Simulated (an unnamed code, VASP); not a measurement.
Two plane-wave programs on Pd

File INCAR:

```
SYSTEM = Pd
ALGO = Normal
EDIFF = 1E-6
ENCUT = 520
ISIF = 2
ISMEAR = -1
ISPIN = 2
LASPH = .TRUE.
LCHARG = .FALSE.
LMAXMIX = 4
LORBIT = 11
LREAL = .FALSE.
LWAVE = .FALSE.
MAGMOM = 0.5
NBANDS = 15
NELM = 150
PREC = Accurate
SIGMA = 0.05
```

The input KPOINTS:

```
k-points
0
G
  23 23 23
  0 0 0
```

File POSCAR:

```
Pd
1.0
    0.0000000000      1.9701765817      1.9701765817
    1.9701765817      0.0000000000      1.9701765817
    1.9701765817      1.9701765817      0.0000000000
Pd
1
Direct
    0.0000000000      0.0000000000      0.0000000000
```

Input for the unnamed code:

```yaml
crystal:
  lattice:
    - [0.0, 1.9701765817, 1.9701765817]
    - [1.9701765817, 0.0, 1.9701765817]
    - [1.9701765817, 1.9701765817, 0.0]
  atoms:
    - { symbol: Pd, position: [0.0, 0.0, 0.0], spin: 0.5 }
hamiltonian:
  xc: lda
  pseudopotentials:
    kind: paw
    paw:
      Pd: "pseudopotentials/Pd.paw"
basis:
  ecutwfc: 420
  fft_grid_basis: typed
kpoints:
  mp_grid: { grid: [23, 23, 23], shift: [0, 0, 0] }
magnetization:
  spin_polarized: true
scf:
  occupations: { method: fermi_dirac, width: 0.05 }
output:
  stress: true
```

Alike in both runs: task single point; functional LDA; k mesh 23 × 23 × 23; occupations fermi-dirac, width 0.05 eV; collinear spin.

```csv
,VASP,unnamed code
version,VASP 6.6.1,unnamed code
potentials or method,"VASP PAW LDA potentials, release 64 (Pd)","plane waves (420 eV) with PAW, scalar-relativistic"
plane-wave cutoff (eV),520,420
valence electrons in the cell,10,18
```

The unnamed code gave:

* pressure (GPa): -14.4
* net moment per atom (μB): 0.00

Task: Estimate VASP's values.

Result: Pressure (GPa): -14.1; net moment per atom (μB): 0.00.

The unnamed code warns that its potentials were made for another functional, while VASP's fit it. LDA's correlation is that of Perdew and Zunger in VASP and of Perdew and Wang (1992) in the unnamed code. VASP's potentials hold 10 valence electrons a cell and the unnamed code's 18, so a difference there can come from the potentials and not from the codes. The unnamed code's warnings: seeded moment not kept.
